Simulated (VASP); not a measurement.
Set up this calculation in VASP 6.6.1, as the native input.

| Item | Value |
| --- | --- |
| Task | single point |
| Functional | PBE |
| Potentials or basis | VASP PAW PBE potentials, release 64 (Li_sv, Tl_d, Mg) |
| Cutoff | 650 eV |
| k mesh | 3 × 3 × 3 |
| Occupations | fermi-dirac, width 0.1 eV |
| Spin | no spin polarisation |
| Dipole correction | no |
| Further INCAR settings | ALGO = Normal; EDIFF = 1e-06; NBANDS = 31 |

The structure of Li2MgTl lies in POSCAR:

```
Li2MgTl
1.0
    5.5723300000      0.3962510000      0.2990380000
   -1.4036920000      4.4761460000     -0.3941170000
   -0.1070220000      0.3470290000      6.2004910000
Li Tl Mg
4 2 2
Direct
    0.4553079013      0.0170329394      0.6413062460
    0.9878715423      0.2043363083      0.8595614900
    0.5186063973      0.5459268860      0.3820782978
    0.4437524327      0.2140582550      0.0501965340
    0.7726637823      0.0949806344      0.2697671282
    0.1162707429      0.7522021683      0.1163011593
    0.6179970068      0.7141444044      0.8941196530
    0.9037903684      0.5640720182      0.5273289982
```

These files were run (other wordings do the same):

INCAR

```
PREC     = Accurate       # precision mode
ENCUT    = 650            # plane-wave cutoff, eV
EDIFF    = 1E-6           # SCF threshold, eV
ISMEAR   = -1             # smearing method
SIGMA    = 0.1            # smearing width, eV
LREAL    = False          # projectors in reciprocal space
LASPH    = True           # aspherical terms in the spheres
NELM     = 120            # most SCF steps
ALGO     = Normal         # electronic algorithm
ISIF     = 2              # what is computed and relaxed
LWAVE    = False          # write WAVECAR
LCHARG   = False          # write CHGCAR
GGA      = PE             # functional
NBANDS   = 31             # bands
GGA_COMPAT= False
```

KPOINTS

```
regular mesh
0
Gamma
  3 3 3
```

Potentials or basis: VASP PAW PBE potentials, release 64 (Li_sv, Tl_d, Mg).

Run with:

```console
$ cat potpaw_PBE.64/Li_sv/POTCAR potpaw_PBE.64/Tl_d/POTCAR potpaw_PBE.64/Mg/POTCAR > POTCAR
$ mpirun -np 1 vasp_std > vasp.out
```

Results of the run:

The pressure is 6.6 GPa and the largest force is 1.918 eV/Å. The band gap on the k mesh is zero (bands 21 and 22 overlap by 0.84 eV).

Caveat: the k points lie up to 0.46 Å⁻¹ apart, too coarse for converged energies and pressures of a metal; spin-orbit coupling is left out, which moves the levels of the heavy elements.

Run time: 69 s on 1 thread of Intel(R) Xeon(R) Processor (Emerald Rapids) (shared host), peak memory 0.36 GiB.
